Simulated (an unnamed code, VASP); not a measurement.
AlFe3 in VASP and in the unnamed code

Contents of INCAR:

```
  ALGO = Normal
  EDIFF = 1E-6
  ENCUT = 690
  GGA_COMPAT = F
  ISIF = 2
  ISMEAR = -1
  ISPIN = 2
  LASPH = T
  LCHARG = T
  LELF = T
  LMAXMIX = 4
  LORBIT = 11
  LREAL = F
  LVHAR = T
  LWAVE = F
  MAGMOM = 0 2.4 2.4 2.4
  NBANDS = 38
  NELM = 200
  PREC = Accurate
  SIGMA = 0.1
```

The input KPOINTS:

```
k-points
0
Gamma
  6 6 6
```

File POSCAR:

```
AlFe3
1.0
    3.5395327894      0.0000000000      0.0000000000
    0.0000000000      3.5395327894      0.0000000000
    0.0000000000      0.0000000000      3.5395327894
Al Fe
1 3
Direct
    0.0000000000      0.0000000000      0.0000000000
    0.0000000000      0.5000000000      0.5000000000
    0.5000000000      0.0000000000      0.5000000000
    0.5000000000      0.5000000000      0.0000000000
```

Input for the unnamed code:

```yaml
crystal:
  lattice:
    - [3.5395327893700204, 0.0, 0.0]
    - [0.0, 3.5395327893700204, 0.0]
    - [0.0, 0.0, 3.5395327893700204]
  atoms:
    - { symbol: Al, position: [0.0, 0.0, 0.0] }
    - { symbol: Fe, position: [0.0, 0.5, 0.5], spin: 2.4 }
    - { symbol: Fe, position: [0.5, 0.0, 0.5], spin: 2.4 }
    - { symbol: Fe, position: [0.5, 0.5, 0.0], spin: 2.4 }
basis:
  ecutwfc: 550.0
kpoints:
  mp_grid:
    grid: [6, 6, 6]
hamiltonian:
  xc: lda
  pseudopotentials:
    kind: paw
magnetization:
  spin_polarized: true
scf:
  occupations:
    method: fermi_dirac
```

Alike in both runs: task single point; functional LDA; k mesh 6 × 6 × 6; collinear spin.

|  | VASP | unnamed code |
| --- | --- | --- |
| version | VASP 6.6.1 | unnamed code |
| potentials or method | VASP PAW LDA potentials, release 64 (Al, Fe_sv), cutoff 690 eV | plane waves, PAW |
| occupations | fermi-dirac, width 0.1 eV | fermi-dirac |
| valence electrons in the cell | 51 | 51 |

The unnamed code gave:

```
net moment per atom (μB)                                      : 1.48
size of the moment on the site where the two differ most (μB) : 1.97
```

Problem. What did VASP give for the same quantities?

Solution. net moment per atom (μB): 1.40; size of the moment on the site where the two differ most (μB): 1.80.

LDA's correlation is that of Perdew and Zunger in VASP and of Perdew and Wang (1992) in the unnamed code. Site moments also hang on the region over which each program counts them.

Time and hardware:

- unnamed code: 8.1 s of wall time on 1 thread of an Arm Neoverse V1.

Each run was timed once on a shared host, so it is rough. A run may also have computed things that aren't shown. The unnamed code was a development build.
